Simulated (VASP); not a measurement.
# CuAu (P4/mmm) in VASP: a series of runs

Runs on CuAu. Level: PBEsol. Tasks: single point.

Program: VASP 6.6.1. These are calculated values, not measurements. Logs are shortened: lines on timing, memory, paths and dates and some standing lists are left out, and cuts for length are marked.

## 1. The cell of the first run

It takes space group P4/mmm (No. 123, tetragonal). The conventional cell has a = 2.688 Å, b = 2.688 Å, c = 3.670 Å, α = 90.00°, β = 90.00°, γ = 90.00°. Within 3.5 Å of Cu (site symmetry 4/mmm) lie 8 Au at 2.64 Å and 4 Cu at 2.69 Å. Within 3.5 Å of Au (site symmetry 4/mmm) lie 8 Cu at 2.64 Å and 4 Au at 2.69 Å.

## 2. Single point, PBEsol (strain -0.0400 x Voigt [1, 1, 0, 0, 0, 0])

The input, INCAR:

```
SYSTEM = CuAu
ALGO = Fast
EDIFF = 1E-6
ENCUT = 520
GGA = PS
ISIF = 2
ISMEAR = 0
LASPH = .True.
LCHARG = .False.
LREAL = .False.
LWAVE = .False.
NBANDS = 18
NELM = 60
PREC = Accurate
SIGMA = 0.15
```

The input, KPOINTS:

```
k-points
0
Gamma
  18 18 14
  0 0 0
```

The input, POSCAR:

```
CuAu
1.0
    2.6880000000      0.0000000000      0.0000000000
    0.0000000000      2.6880000000      0.0000000000
    0.0000000000      0.0000000000      3.6700000000
Cu Au
1 1
Direct
    0.5000000000      0.5000000000      0.5000000000
    0.0000000000      0.0000000000      0.0000000000
```

Potentials or basis: VASP PAW PBE potentials, release 64 (Cu, Au).

Launch:

```
cat potpaw_PBE.64/Cu/POTCAR potpaw_PBE.64/Au/POTCAR > POTCAR
mpirun -np 1 vasp_std > vasp.out
```

OUTCAR:

```text
SYSTEM = CuAu
   EDIFF = 1E-6
   ENCUT = 520
   GGA = PS
   ISIF = 2
   ISMEAR = 0
   LASPH = .True.
   LREAL = .False.
   NELM = 60
   PREC = Accurate

 ion  position               nearest neighbor table
   1  0.500  0.500  0.500-   2 2.64   2 2.64   2 2.64   2 2.64   2 2.64   2 2.64   2 2.64   2 2.64

   2  0.000  0.000  0.000-   1 2.64   1 2.64   1 2.64   1 2.64   1 2.64   1 2.64   1 2.64   1 2.64

  LATTYP: Found a simple tetragonal cell.
 ALAT       =     2.6880000000
 C/A-ratio  =     1.3653273810

  Lattice vectors:

 A1 = (   2.6880000000,   0.0000000000,   0.0000000000)
 A2 = (   0.0000000000,   2.6880000000,   0.0000000000)
 A3 = (   0.0000000000,   0.0000000000,   3.6700000000)

Analysis of symmetry for initial positions (statically):
=====================================================================
 Subroutine PRICEL returns:
 Original cell was already a primitive cell.

 Routine SETGRP: Setting up the symmetry group for a
 simple tetragonal supercell.

 Subroutine GETGRP returns: Found 16 space group operations
 (whereof 16 operations were pure point group operations)
 out of a pool of 16 trial point group operations.

The static configuration has the point symmetry D_4h.

Analysis of symmetry for dynamics (positions and initial velocities):
=====================================================================
 Subroutine PRICEL returns:
 Original cell was already a primitive cell.

 Routine SETGRP: Setting up the symmetry group for a
 simple tetragonal supercell.

 Subroutine GETGRP returns: Found 16 space group operations
 (whereof 16 operations were pure point group operations)
 out of a pool of 16 trial point group operations.

The dynamic configuration has the point symmetry D_4h.

 Subroutine INISYM returns: Found 16 space group operations
 (whereof 16 operations are pure point group operations),
 and found     1 'primitive' translations

----------------------------------------------------------------------------------------

                                     Primitive cell

  volume of cell :      26.5170

  direct lattice vectors                    reciprocal lattice vectors
     2.688000000  0.000000000  0.000000000     0.372023810  0.000000000  0.000000000
     0.000000000  2.688000000  0.000000000     0.000000000  0.372023810  0.000000000
     0.000000000  0.000000000  3.670000000     0.000000000  0.000000000  0.272479564

  length of vectors
     2.688000000  2.688000000  3.670000000     0.372023810  0.372023810  0.272479564

  position of ions in fractional coordinates (direct lattice)
     0.500000000  0.500000000  0.500000000
     0.000000000  0.000000000  0.000000000

  ion indices of the primitive-cell ions
   primitive index   ion index
                 1           1
                 2           2

----------------------------------------------------------------------------------------

 KPOINTS: k-points

Automatic generation of k-mesh.
 Grid dimensions read from file:
 generate k-points for:   18   18   14

 Generating k-lattice:

  Cartesian coordinates                     Fractional coordinates (reciprocal lattice)
     0.020667989  0.000000000  0.000000000     0.055555556  0.000000000  0.000000000
     0.000000000  0.020667989  0.000000000     0.000000000  0.055555556  0.000000000
     0.000000000  0.000000000  0.019462826     0.000000000  0.000000000  0.071428571

  Length of vectors
     0.020667989  0.020667989  0.019462826

  Shift w.r.t. Gamma in fractional coordinates (k-lattice)
     0.000000000  0.000000000  0.000000000

 Subroutine IBZKPT returns following result:
 ===========================================

 Found    440 irreducible k-points:

 Following reciprocal coordinates:
            Coordinates               Weight
  0.000000  0.000000  0.000000      1.000000
  0.055556  0.000000  0.000000      4.000000
  0.111111  0.000000  0.000000      4.000000
  0.166667  0.000000  0.000000      4.000000
  0.222222  0.000000  0.000000      4.000000
  0.277778  0.000000  0.000000      4.000000
[... 16 lines left out ...]
  0.277778  0.111111  0.000000      8.000000
  0.333333  0.111111  0.000000      8.000000
 [... further k-points ...]
   k-points           NKPTS =    440   k-points in BZ     NKDIM =    440   number of bands    NBANDS=     18
   number of dos      NEDOS =    301   number of ions     NIONS =      2
   total plane-waves  NPLWV =  11200
   dimension x,y,z NGX =    20 NGY =   20 NGZ =   28
   dimension x,y,z NGXF=    40 NGYF=   40 NGZF=   56
   ions per type =               1   1
   NGX,Y,Z   is equivalent  to a cutoff of  12.37, 12.37, 12.68 a.u.
   NGXF,Y,Z  is equivalent  to a cutoff of  24.74, 24.74, 25.37 a.u.
 SYSTEM =  CuAu
   PREC   = accura    normal or accurate (medium, high low for compatibility)
   ISTART =      0    job   : 0-new  1-cont  2-samecut
   ICHARG =      2    charge: 1-file 2-atom 10-const
   ISPIN  =      1    spin polarized calculation?
   LNONCOLLINEAR =      F non collinear calculations
   LSORBIT =      F    spin-orbit coupling
   LASPH  =      T    aspherical Exc in radial PAW
   ENCUT  =  520.0 eV  38.22 Ry    6.18 a.u.   5.00  5.00  6.82*2*pi/ulx,y,z
   NELM   =     60;   NELMIN=  2; NELMDL= -5     # of ELM steps
   EDIFF  = 0.1E-05   stopping-criterion for ELM
   LREAL  =      F    real-space projection
   EDIFFG = 0.1E-04   stopping-criterion for IOM
   NSW    =      0    number of steps for IOM
   IBRION =     -1    ionic relax: 0-MD 1-quasi-New 2-CG
   NFREE  =      0    steps in history (QN), initial steepest desc. (CG)
   ISIF   =      2    stress and relaxation
   ISYM   =      2    0-nonsym 1-usesym 2-fastsym
   POTIM  = 0.5000    time-step for ionic-motion
   TEBEG  =    0.0;   TEEND  =   0.0 temperature during run
   PSTRESS=    0.0 pullay stress
   NELECT =      22.0000    total number of electrons
   NUPDOWN=      -1.0000    fix difference up-down
   EMIN   =  10.00;   EMAX   =-10.00  energy-range for DOS
   EFERMI =   0.00;   METHOD = LEGACY
   ISMEAR =     0;   SIGMA  =   0.15  broadening in eV -4-tet -1-fermi 0-gaus
   EFERMI_NEDOS =   21; number of points for ismear=-14 and -15
   IALGO  =     68    algorithm
   IMIX   =      4    mixing-type and parameters
     AMIX     =   0.40;   BMIX     =  1.00
     AMIX_MAG =   1.60;   BMIX_MAG =  1.00
  volume/ion in A,a.u.               =      13.26        89.47
  Fermi-wavevector in a.u.,A,eV,Ry     =   1.538299  2.906964 32.196349  2.366365
  Thomas-Fermi vector in A             =   2.644687
   LORBIT       =      0    0 simple, 1 ext, 2 COOP (PROOUT), +10 PAW based schemes
   GGA     = PS    functional components
   LHFCALC =     F    Hartree Fock is set to
   AEXX    =    0.0000 exact exchange contribution
   IVDW    =     0    specifies the selected vdW correction
   LEPSILON=     F    determine dielectric tensor
   LRPA    =     F    only Hartree local field effects (RPA)
 non-spin polarized calculation
 RMM-DIIS sequential band-by-band and
 Gauss-broadening in eV      SIGMA  =   0.15
  energy-cutoff  :      520.00
  volume of cell :       26.52
 maximum number of plane-waves:       728
 NGX is ok and might be reduce to    20

 number of electron      22.0000012 magnetization

 Free energy of the ion-electron system (eV)
  ---------------------------------------------------
  ext. energy  EPLUGINS =         0.00000000
  ---------------------------------------------------
  free energy    TOTEN  =        -8.26494142 eV

  energy without entropy =       -8.25944060  energy(sigma->0) =       -8.26219101

 E-fermi :  10.0446     XC(G=0): -13.3887

 val. band max:       10.0372421137   @ k =   0.5000   0.1111   0.4286
 cond. band min:      10.0515682263   @ k =   0.0000   0.0000   0.1429
 fundamental gap:      0.0143261126
 Fermi energy:        10.0446053978

 k-point     1 :       0.0000    0.0000    0.0000
  band No.  band energies     occupation
      1      -0.7567      2.00000
      2       2.4930      2.00000
      3       2.7011      2.00000
      4       5.6303      2.00000
      5       5.6303      2.00000
      6       6.7576      2.00000
[... 10 lines left out ...]
     17      27.9585      0.00000
     18      28.4459      0.00000

 k-point     2 :       0.0556    0.0000    0.0000
  band No.  band energies     occupation
      1      -0.6752      2.00000
      2       2.5404      2.00000
      3       2.7486      2.00000
      4       5.5703      2.00000
      5       5.6503      2.00000
      6       6.7731      2.00000
[... 10 lines left out ...]
     17      27.9331      0.00000
     18      28.9735      0.00000

 k-point     3 :       0.1111    0.0000    0.0000
  band No.  band energies     occupation
      1      -0.4364      2.00000
      2       2.6567      2.00000
      3       2.9122      2.00000
      4       5.3941      2.00000
      5       5.7093      2.00000
      6       6.8138      2.00000
[... 10 lines left out ...]
     17      27.6206      0.00000
     18      30.5621      0.00000

 k-point     4 :       0.1667    0.0000    0.0000
  band No.  band energies     occupation
      1      -0.0573      2.00000
      2       2.8050      2.00000
      3       3.2134      2.00000
      4       5.1194      2.00000
      5       5.8046      2.00000
      6       6.6494      2.00000
[... 375 lines left out ...]
      4       4.7644      2.00000
      5       5.5724      2.00000
      6       6.1476      2.00000
[... 10 lines left out ...]
     17      27.4039      0.00000
     18      30.1570      0.00000

 k-point    23 :       0.2778    0.1111    0.0000
  band No.  band energies     occupation
      1       1.3038      2.00000
      2       3.4320      2.00000
      3       4.1034      2.00000
      4       4.4140      2.00000
      5       5.5947      2.00000
      6       5.9336      2.00000
[... 10 lines left out ...]
     17      26.2747      0.00000
     18      30.0076      0.00000

 k-point    24 :       0.3333    0.1111    0.0000
  band No.  band energies     occupation
      1       1.8756      2.00000
      2       3.6366      2.00000
      3       4.1008      2.00000
      4       4.3883      2.00000
      5       5.6027      2.00000
      6       5.8551      2.00000
[... 10 lines left out ...]
     17      24.9737      0.00000
     18      28.6741      0.00000

 [... further k-points ...]

------------------------ aborting loop because EDIFF is reached ----------------------------------------

  FORCE on cell =-STRESS in cart. coord.  units (eV):
  Direction    XX          YY          ZZ          XY          YZ          ZX
  --------------------------------------------------------------------------------------
  -------------------------------------------------------------------------------------
  Total        2.7412120      2.7412120      2.0336557      0.0000000      0.0000000      0.0000000
  in kB      165.6260374    165.6260374    122.8749667      0.0000000      0.0000000      0.0000000
  external PRESSURE =     151.3756805 kB  Pullay stress =       0.0000000 kB

 VOLUME and BASIS-vectors are now :
 -----------------------------------------------------------------------------
  energy-cutoff  :      520.00
  volume of cell :       26.52
      direct lattice vectors                 reciprocal lattice vectors
     2.688000000  0.000000000  0.000000000     0.372023810  0.000000000  0.000000000
     0.000000000  2.688000000  0.000000000     0.000000000  0.372023810  0.000000000
     0.000000000  0.000000000  3.670000000     0.000000000  0.000000000  0.272479564

 POSITION                                       TOTAL-FORCE (eV/Angst)
 -----------------------------------------------------------------------------------
      1.34400      1.34400      1.83500         0.000000      0.000000      0.000000
      0.00000      0.00000      0.00000         0.000000      0.000000      0.000000
 -----------------------------------------------------------------------------------
    total drift:                               -0.000000      0.000000      0.000000

  FREE ENERGIE OF THE ION-ELECTRON SYSTEM (eV)
  ---------------------------------------------------
  free  energy   TOTEN  =        -8.2649414165 eV

  energy  without entropy=       -8.2594406018  energy(sigma->0) =       -8.26219101
```

Run time: 2.6 min. Hardware: 1 thread of AMD EPYC 9R14 (Zen 4), shared host; peak memory 0.28 GiB.

What came out:

```
Free energy            : -8.2649 eV
Pressure               : 15.1 GPa
Band gap on the k mesh : zero (bands 11 and 12 overlap by 7.85 eV)
```

Caveat: the cell differs from its parent crystal (strain -0.0400 x Voigt [1, 1, 0, 0, 0, 0]); the cell stands under pressure; the PAW data sets were made with another functional, which shifts forces and pressure a little; spin-orbit coupling is left out, which moves the levels of the heavy elements.

## 3. Single point, PBEsol (strain -0.0200 x Voigt [1, 1, 0, 0, 0, 0])

The input, INCAR:

```
SYSTEM = CuAu
ALGO = Fast ; EDIFF = 1E-6
ENCUT = 520 ; GGA = PS
ISIF = 2 ; ISMEAR = 0
LASPH = .True. ; LCHARG = .False.
LREAL = .False. ; LWAVE = .False.
NBANDS = 18 ; NELM = 60
PREC = Accurate ; SIGMA = 0.15
```

KPOINTS is that of step 2.

The input, POSCAR:

```
CuAu
1.0
    2.7440000000      0.0000000000      0.0000000000
    0.0000000000      2.7440000000      0.0000000000
    0.0000000000      0.0000000000      3.6700000000
Cu Au
1 1
Direct
    0.5000000000      0.5000000000      0.5000000000
    0.0000000000      0.0000000000      0.0000000000
```

Potentials or basis: VASP PAW PBE potentials, release 64 (Cu, Au).

Launch:

```
cat potpaw_PBE.64/Cu/POTCAR potpaw_PBE.64/Au/POTCAR > POTCAR
mpirun -np 1 vasp_std > vasp.out
```

Wall time 2.6 min (1 thread of AMD EPYC 9R14 (Zen 4), shared host); peak memory 0.29 GiB.

Results (log left out):

```yaml
Free_energy: -8.3425 eV
Pressure: 5.6 GPa
Band_gap_on_the_k_mesh: zero (bands 11 and 12 overlap by 7.65 eV)
```

Stress tensor (GPa, compression positive):
```
6.16 0.00 0.00
0.00 6.16 0.00
0.00 0.00 4.34
```

Levels at points of the mesh, in eV from the Fermi level:
| k point | band 9 | band 10 | band 11 | band 12 | band 13 | band 14 |
| --- | --- | --- | --- | --- | --- | --- |
| (0.00, 0.00, 0.00) | -1.76 | -1.52 | -1.52 | 1.67 | 8.09 | 10.43 |
| (0.50, 0.00, 0.00) | -2.54 | -2.32 | -0.86 | 0.04 | 9.33 | 9.51 |
| (0.50, 0.50, 0.00) | -1.44 | -1.44 | 0.58 | 0.58 | 5.66 | 7.38 |
| (0.00, 0.00, 0.50) | -2.56 | -2.46 | -2.46 | -2.07 | 14.67 | 15.04 |
| (0.50, 0.00, 0.50) | -1.69 | -1.62 | -1.35 | -1.33 | 2.92 | 4.61 |
| (0.50, 0.50, 0.50) | -1.69 | -1.55 | 5.59 | 5.59 | 5.63 | 6.74 |

Caveat: the cell differs from its parent crystal (strain -0.0200 x Voigt [1, 1, 0, 0, 0, 0]); the cell stands under pressure; the PAW data sets were made with another functional, which shifts forces and pressure a little; spin-orbit coupling is left out, which moves the levels of the heavy elements.

## 4. Single point, PBEsol (strain -0.0100 x Voigt [1, 1, 0, 0, 0, 0])

The input, INCAR:

```
SYSTEM = CuAu
PREC = Accurate
ENCUT = 520
EDIFF = 1E-6
ISMEAR = 0
SIGMA = 0.15
LREAL = .FALSE.
LASPH = .TRUE.
NELM = 100
ALGO = Fast
ISIF = 2
LWAVE = .FALSE.
LCHARG = .TRUE.
GGA = PS
LELF = .TRUE.
LVHAR = .TRUE.
NBANDS = 18
```

The input, KPOINTS:

```
Automatic mesh
0
G
  18 18 14
  0 0 0
```

The input, POSCAR:

```
CuAu
1.0
    2.7720000000      0.0000000000      0.0000000000
    0.0000000000      2.7720000000      0.0000000000
    0.0000000000      0.0000000000      3.6700000000
Cu Au
1 1
Direct
    0.5000000000      0.5000000000      0.5000000000
    0.0000000000      0.0000000000      0.0000000000
```

Launch:

```
cat potpaw_PBE.64/Cu/POTCAR potpaw_PBE.64/Au/POTCAR > POTCAR
mpirun -np 1 vasp_std > vasp.out
```

It took 3.5 min on 1 thread of AMD EPYC 9R14 (Zen 4), shared host; peak memory 0.31 GiB.

Results (log left out):

* Free energy: -8.3571 eV
* Pressure: 1.7 GPa
* Band gap on the k mesh: zero (bands 11 and 12 overlap by 7.53 eV)

Stress tensor (GPa, compression positive):
```
2.05 0.00 0.00
0.00 2.05 0.00
0.00 0.00 0.93
```

Levels at points of the mesh, in eV from the Fermi level:
```tsv
k point	band 9	band 10	band 11	band 12	band 13	band 14
(0.00, 0.00, 0.00)	-1.73	-1.50	-1.50	1.85	8.10	10.22
(0.50, 0.00, 0.00)	-2.49	-2.27	-0.87	-0.05	9.38	9.51
(0.50, 0.50, 0.00)	-1.41	-1.41	0.58	0.58	5.42	7.15
(0.00, 0.00, 0.50)	-2.47	-2.41	-2.41	-2.03	14.52	14.83
(0.50, 0.00, 0.50)	-1.65	-1.59	-1.25	-1.23	2.81	4.53
(0.50, 0.50, 0.50)	-1.67	-1.59	5.50	5.53	5.53	6.47
```

Caveat: the cell differs from its parent crystal (strain -0.0100 x Voigt [1, 1, 0, 0, 0, 0]); the PAW data sets were made with another functional, which shifts forces and pressure a little; spin-orbit coupling is left out, which moves the levels of the heavy elements.

## 5. Single point, PBEsol (strain +0.0100 x Voigt [1, 1, 0, 0, 0, 0])

The input, INCAR:

```
PREC     = Accurate       # precision mode
ENCUT    = 520            # plane-wave cutoff, eV
EDIFF    = 1E-7           # SCF threshold, eV
ISMEAR   = 0              # smearing method
SIGMA    = 0.15           # smearing width, eV
LREAL    = F              # projectors in reciprocal space
LASPH    = T              # aspherical terms in the spheres
NELM     = 80             # most SCF steps
ALGO     = Fast           # electronic algorithm
ISIF     = 2              # what is computed and relaxed
LWAVE    = F              # write WAVECAR
LCHARG   = F              # write CHGCAR
GGA      = PS             # functional
NBANDS   = 18             # bands
```

The input, KPOINTS:

```
Automatic mesh
0
Gamma
  18 18 14
```

The input, POSCAR:

```
CuAu
1.0
    2.8280000000      0.0000000000      0.0000000000
    0.0000000000      2.8280000000      0.0000000000
    0.0000000000      0.0000000000      3.6700000000
Cu Au
1 1
Direct
    0.5000000000      0.5000000000      0.5000000000
    0.0000000000      0.0000000000      0.0000000000
```

Launch:

```
cat potpaw_PBE.64/Cu/POTCAR potpaw_PBE.64/Au/POTCAR > POTCAR
mpirun -np 1 vasp_std > vasp.out
```

It took 3.7 min on 1 thread of AMD EPYC 9R14 (Zen 4), shared host; peak memory 0.31 GiB.

Results (log left out):

```
Free energy            : -8.3467 eV
Pressure               : -5.0 GPa
Band gap on the k mesh : zero (bands 11 and 12 overlap by 7.22 eV)
```

Stress tensor (GPa, compression positive):
```
-4.94  0.00  0.00
 0.00 -4.94  0.00
 0.00  0.00 -5.23
```

Levels at points of the mesh, in eV from the Fermi level:
```csv
k point,band 8,band 9,band 10,band 11,band 12,band 13,band 14,band 15
"(0.00, 0.00, 0.00)",-2.10,-1.68,-1.46,-1.46,2.20,8.11,9.81,9.81
"(0.50, 0.00, 0.00)",-2.93,-2.39,-2.19,-0.89,-0.22,9.46,9.52,11.34
"(0.50, 0.50, 0.00)",-1.64,-1.36,-1.36,0.57,0.57,4.95,6.71,10.09
"(0.00, 0.00, 0.50)",-2.74,-2.32,-2.32,-2.30,-1.97,14.22,14.41,14.41
"(0.50, 0.00, 0.50)",-1.72,-1.57,-1.53,-1.07,-1.05,2.59,4.35,15.77
"(0.50, 0.50, 0.50)",-2.11,-1.67,-1.63,5.25,5.43,5.43,5.96,6.79
```

Caveat: the cell differs from its parent crystal (strain +0.0100 x Voigt [1, 1, 0, 0, 0, 0]); the cell stands under tension; the PAW data sets were made with another functional, which shifts forces and pressure a little; spin-orbit coupling is left out, which moves the levels of the heavy elements.

## 6. Summary

```tsv
cell	further INCAR settings	gap on the mesh (eV)	pressure (GPa)
a = 2.688, b = 2.688, c = 3.670 Å, 2 atoms	ALGO = Fast; EDIFF = 1e-06; NBANDS = 18	none	15.1
a = 2.744, b = 2.744, c = 3.670 Å, 2 atoms	ALGO = Fast; EDIFF = 1e-06; NBANDS = 18	none	5.6
a = 2.772, b = 2.772, c = 3.670 Å, 2 atoms	ALGO = Fast; EDIFF = 1e-06; NBANDS = 18	none	1.7
a = 2.828, b = 2.828, c = 3.670 Å, 2 atoms	ALGO = Fast; EDIFF = 1e-07; NBANDS = 18	none	-5.0
```

Alike in all rows: task single point; level PBEsol; potentials or basis VASP PAW PBE potentials, release 64 (Cu, Au); no spin polarisation; k mesh 18 × 18 × 14; cutoff (eV) 520; smearing gaussian 0.15 eV.

Caveats: the PAW data sets were made with another functional, which shifts forces and pressure a little; spin-orbit coupling is left out, which moves the levels of the heavy elements; the cell stands under pressure (at least some runs); the cell stands under tension (at least some runs).

Total energies depend on the potentials used, so only differences within one code and one set of settings carry meaning.
